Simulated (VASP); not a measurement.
The system is NaB4.

```
CELL_PARAMETERS angstrom
2.91218 0.00000 0.00000
0.00000 3.02782 0.00000
0.00000 0.00000 5.55777
ATOMIC_POSITIONS crystal
Na 0.00000 0.50000 0.00000
B 0.50000 0.50000 0.21357
B 0.50000 0.50000 0.78643
B 0.00000 0.50000 0.36654
B 0.00000 0.50000 0.63346
```

The cell was generated, and may not be a known phase.

| Property | Result |
| --- | --- |
| Program | VASP 6.6.1 |
| Task | relaxation of cell and atoms |
| Functional | PBE |
| Potentials or basis | VASP PAW PBE potentials, release 64 (Na_pv, B) |
| Cutoff | 500 eV |
| k mesh | 6 × 5 × 3 |
| Occupations | gaussian, width 0.2 eV |
| Spin | no spin polarisation |

At the start: pressure 54.7 GPa; volume 9.80 Å³/atom.

Question: How do energy, volume and symmetry change on relaxing?

Answer: Over 12 steps the energy falls by 1444.8 meV/atom and the volume is 11.89 Å³/atom (+21.3 %); space group Pmmm (No. 47, to 0.1 Å) before and after.

Step by step:
```
step  energy change (eV)  largest force (eV/Å)  pressure (GPa)  volume (Å³)
   1              0.0000                5.2392           54.70        49.01
   2             -3.7414                1.7943          -20.55        75.11
   3             -4.7375                3.1311           -9.14        64.75
   4             -4.7402                3.2093           -8.23        64.24
   5             -6.2100                2.2879           -4.79        61.92
   6             -6.7540                1.1659            2.05        59.93
   7             -6.7770                1.1377            5.16        59.27
   8             -7.1522                0.3357           -5.05        61.31
   9             -7.1697                0.4946           -3.60        60.96
  10             -7.2182                0.1367            1.03        58.92
  11             -7.2214                0.0246            0.04        59.31
  12             -7.2239                0.0285            0.22        59.43
```

Final structure:
```yaml
crystal:
  lattice:
    - [3.14903, 0.00000, 0.00000]
    - [0.00000, 2.66025, 0.00000]
    - [0.00000, 0.00000, 7.09432]
  atoms:
    - { symbol: Na, position: [0.00000, 0.50000, 0.00000] }
    - { symbol: B, position: [0.50000, 0.50000, 0.32222] }
    - { symbol: B, position: [0.50000, 0.50000, 0.67778] }
    - { symbol: B, position: [0.00000, 0.50000, 0.37130] }
    - { symbol: B, position: [0.00000, 0.50000, 0.62870] }
```

Caveat: the k points lie up to 0.47 Å⁻¹ apart in the final cell, too coarse for converged energies and pressures of a metal; the volume moved by over 15 % at a fixed basis, so the end points are rough; an odd number of electrons without spin polarisation forces a metal; a magnetic or distorted state may lie lower.

Cost: the PBE cell relaxation behind this (5 atoms in its input) took 2.9 min on one MPI rank of Intel Xeon 8259CL. The command was `mpirun -np 1 vasp_std > vasp.out`. The host was shared with other jobs.
